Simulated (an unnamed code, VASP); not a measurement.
## Sn: VASP beside the unnamed code

```
CELL_PARAMETERS angstrom
-2.79313 2.79313 1.67927
2.79313 -2.79313 1.67927
2.79313 2.79313 -1.67927
ATOMIC_POSITIONS crystal
Sn 0.75000 0.25000 0.50000
Sn 0.00000 0.00000 0.00000
```

Change from the starting cell: strain -0.050 along x and y, +0.050 along z, atoms carried along.

Alike in both runs: task single point; functional r2SCAN; k mesh 16 × 16 × 16; occupations gaussian, width 0.15 eV; no spin polarisation.

|  | VASP | unnamed code |
| --- | --- | --- |
| version | VASP 6.6.1 | unnamed code |
| potentials or method | VASP PAW PBE potentials, release 64 (Sn_d) | scalar-relativistic, plane waves, PAW |
| plane-wave cutoff (eV) | 520 | 500 |
| valence electrons in the cell | 28 | 28 |

|  | VASP | unnamed code | unnamed code less VASP |
| --- | --- | --- | --- |
| gap on the k mesh at the Fermi level (eV) | none | none | - |
| pressure (GPa) | 4.1 | 4.1 | 0.00 |
| traceless stress, the component that is largest in VASP (GPa) | -3.81 | -3.79 | +0.014 |

VASP's potentials were made for PBE, not for r2SCAN. A gap of «none» marks a metal or a gap that the smearing closes.

Time and hardware:

|  | VASP | unnamed code |
| --- | --- | --- |
| wall time | not given | 39 s |
| run on | 1 core | 1 thread |
| processor | Intel Xeon 6975P-C (Granite Rapids) | Arm Neoverse V1 |
| launch command | `mpirun -np 1 vasp_std > vasp.out` | `dft run input.yaml --threads 1 --pin off --max-ram 2560MiB --backend cpu --events-out ev --progress --plain --runs-dir out` |

Each run was timed once on a shared host, so it is rough. A time includes anything else that the run computed. The unnamed code was a development build.
